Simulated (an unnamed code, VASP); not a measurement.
**One calculation of V2O5, two programs**

```
V O
1.0
     5.73222   -1.77032    0.02453
     5.73222    1.77032    0.02453
    -0.03759    0.00000    4.37130
V O
2 5
Direct
  0.85149 0.85149 0.89037
  0.14851 0.14851 0.10963
  0.85404 0.85404 0.52915
  0.14596 0.14596 0.47085
  0.00000 0.00000 0.00000
  0.68157 0.68157 0.00367
  0.31843 0.31843 0.99633
```

Alike in both runs: functional PBEsol; k mesh 8 × 8 × 6; occupations gaussian, width 0.02 eV; no spin polarisation.

The unnamed code relaxed the structure, and its values are those at the end. VASP's run is a single point on that final structure, the one shown.

|  | VASP | unnamed code |
| --- | --- | --- |
| version | VASP 6.6.1 | unnamed code |
| potentials or method | VASP PAW PBE potentials, release 64 (V_sv, O), cutoff 520 eV | scalar-relativistic, plane waves, PAW |
| valence electrons in the cell | 56 | 56 |

|  | VASP | unnamed code | unnamed code less VASP |
| --- | --- | --- | --- |
| gap on the k mesh at the Fermi level (eV) | 1.62 | 1.65 | +0.022 |
| least direct gap on the mesh (eV) | 1.75 | 1.77 | +0.022 |
| pressure (GPa) | 1.3 | 0.0 | -1.21 |
| rms of the force components (eV/Å) | 0.219 | 0.001 | -0.2176 |

VASP's potentials were made for PBE, not for PBEsol. With one functional, cell and mesh, what is left measures potentials, basis and numerics.

How long it took:

|  | unnamed code | VASP |
| --- | --- | --- |
| wall time | 23 s | not given |
| run on | 2 threads | 1 core |
| processor | AMD EPYC 9R45 (Zen 5) | AMD EPYC 7R13 |
| launch command | `dft run input.yaml --threads 2 --pin off --max-ram 5120MiB --backend cpu --events-out ev --progress --plain --runs-dir out` | `mpirun -np 1 vasp_std > vasp.out` |

Each time is that of a single run on a shared host, so it is rough. The unnamed code's time covers its whole relaxation, of 6 steps. The unnamed code was a development build.
